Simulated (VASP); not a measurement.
Set up this calculation in VASP 6.6.1, as the native input.

```yaml
Task: single point
Functional: PBE
Potentials_or_basis: VASP PAW PBE potentials, release 64 (Sn_d, O)
Cutoff: 600 eV
k_mesh: 8 × 8 × 8
Occupations: fermi-dirac, width 0.02 eV
Spin: no spin polarisation
Dipole_correction: no
Further_INCAR_settings: ALGO = Normal; EDIFF = 1e-06; NBANDS = 17
```

The structure of SnO lies in POSCAR:

```
SnO
1.0
    0.0743856309      2.7826003485      2.7826003485
    2.7826003485      0.0743856309      2.7826003485
    2.7826003485      2.7826003485      0.0743856309
Sn O
1 1
Direct
    0.0015363566      0.0015363566      0.0015363566
    0.2484636434      0.2484636434      0.2484636434
```

This cell differs from its parent crystal: strain along [111] +4.1%.

These files were run (other wordings do the same):

INCAR

```
SYSTEM = SnO
  PREC = Accurate
  ENCUT = 600
  EDIFF = 1E-6
  ISMEAR = -1
  SIGMA = 0.02
  LREAL = .FALSE.
  LASPH = .TRUE.
  NELM = 120
  ALGO = Normal
  ISIF = 2
  LWAVE = .FALSE.
  LCHARG = .FALSE.
  GGA = PE
  NBANDS = 17
  GGA_COMPAT = .FALSE.
```

KPOINTS

```
regular mesh
0
G
  8 8 8
  0 0 0
```

Potentials or basis: VASP PAW PBE potentials, release 64 (Sn_d, O).

Command:

```bash
$ cat potpaw_PBE.64/Sn_d/POTCAR potpaw_PBE.64/O/POTCAR > POTCAR
$ mpirun -np 1 vasp_std > vasp.out
```

It gave:

* Pressure: -0.4 GPa
* Largest force: 0.045 eV/Å
* Band gap on the k mesh: zero (bands 10 and 11 overlap by 0.11 eV)

Caveat: the cell differs from its parent crystal (strain along [111] +4.1%); the structure was generated, so it needn't be the stable form of SnO; semilocal functionals underestimate gaps, and a narrow one can read as zero; spin-orbit coupling is left out, which moves the levels of the heavy elements.

Run time: 49 s on 1 thread of Intel Xeon 8481C, on a shared host, peak memory 0.21 GiB.
